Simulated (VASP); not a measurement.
Wanted: the native input for a VASP 6.6.1 run.

```yaml
Task: single point
Functional: PBE
Potentials_or_basis: VASP PAW PBE potentials, release 64 (Zn, Se)
Cutoff: 500 eV
k_mesh: 2 × 2 × 2
Occupations: gaussian, width 0.01 eV
Spin: no spin polarisation
Dipole_correction: no
Further_INCAR_settings: ALGO = Normal; EDIFF = 1e-06; NBANDS = 16
```

The structure of ZnSe lies in POSCAR:

```
ZnSe
1.0
    0.0000000000      2.8350000000      2.8350000000
    2.8350000000      0.0000000000      2.8350000000
    2.8350000000      2.8350000000      0.0000000000
Zn Se
1 1
Direct
    0.0000000000      0.0000000000      0.0000000000
    0.2500000000      0.2500000000      0.2700000000
```

These files were run (other wordings do the same):

INCAR

```
  ALGO = Normal
  EDIFF = 1E-6
  ENCUT = 500
  GGA = PE
  GGA_COMPAT = F
  ISIF = 2
  ISMEAR = 0
  LASPH = T
  LCHARG = F
  LREAL = F
  LWAVE = F
  NBANDS = 16
  NELM = 120
  PREC = Accurate
  SIGMA = 0.01
```

KPOINTS

```
k-points
0
Gamma
  2 2 2
```

Potentials or basis: VASP PAW PBE potentials, release 64 (Zn, Se).

Launch:

```sh
$ cat potpaw_PBE.64/Zn/POTCAR potpaw_PBE.64/Se/POTCAR > POTCAR
$ mpirun -np 1 vasp_std > vasp.out
```

Results of the run:

| Quantity | Value |
| --- | --- |
| Pressure | 8.3 GPa |
| Largest force | 0.463 eV/Å |
| Band gap on the k mesh | 1.07 eV, direct |

Caveat: the k points lie up to 0.96 Å⁻¹ apart.

Run time: 7.6 s on 1 thread of Intel Xeon 6975P-C, with other jobs on the host, peak memory 0.16 GiB.
